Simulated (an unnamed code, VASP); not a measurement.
# TiAsS3: VASP beside the unnamed code

```xyz
10
Lattice="3.5680 -5.2376 -0.0582 3.5705 5.2397 0.0351 -2.8092 0.0561 6.5570" Properties=species:S:1:pos:R:3 pbc="T T T"
Ti    3.5729    1.5975    0.0126
Ti    3.5665   -1.5949   -0.0375
As    0.0790   -0.0180    1.2608
As    4.2508    0.0762    5.2796
S     1.4001   -1.8854    1.2580
S     1.3938    1.8551    1.2673
S     4.1322   -0.0169    1.5438
S     2.9290    1.9430    5.2737
S     2.9364   -1.7962    5.2640
S     0.1948    0.0745    4.9901
```

Change from the starting cell: cell x1, atoms moved at random (sigma 0.1 Å) and cell strained at random (1.5 %), then relaxed without symmetry.

Alike in both runs: functional PBE; k mesh 4 × 4 × 2; occupations gaussian, width 0.1 eV; no spin polarisation.

The unnamed code relaxed the structure, and its values are those at the end. VASP's run is a single point on that final structure, the one shown.

```csv
,VASP,unnamed code
version,VASP 6.6.1,unnamed code
potentials or method,"VASP PAW PBE potentials, release 64 (Ti_sv, As, S)","scalar-relativistic, plane waves, PAW"
plane-wave cutoff (eV),500,420
valence electrons in the cell,70,90
```

```csv
,VASP,unnamed code,unnamed code less VASP
gap on the k mesh at the Fermi level (eV),0.63,0.64,+0.009
least direct gap on the mesh (eV),0.68,0.68,+0.007
pressure (GPa),0.0,0.0,-0.02
rms of the force components (eV/Å),0.011,0.005,-0.0059
```

VASP's potentials hold 70 valence electrons a cell and the unnamed code's 90, so a difference there can come from the potentials and not from the codes.

The k mesh is coarse, so the values compare programs but aren't converged.

Time and hardware:

|  | VASP | unnamed code |
| --- | --- | --- |
| wall time | not given | 260 s |
| run on | 1 core | 1 thread |
| processor | Intel Xeon 6975P-C (Granite Rapids) | AMD EPYC 7R43 (Zen 3) |
| launch command | `mpirun -np 1 vasp_std > vasp.out` | `dft run input.yaml --threads 1 --pin off --max-ram 2560MiB --backend cpu --events-out ev --progress --plain --runs-dir out` |

Each run was timed once on a shared host, so it is rough. The unnamed code's time covers its whole relaxation, of 8 steps. The unnamed code was a development build. These times show the scale of the cost.
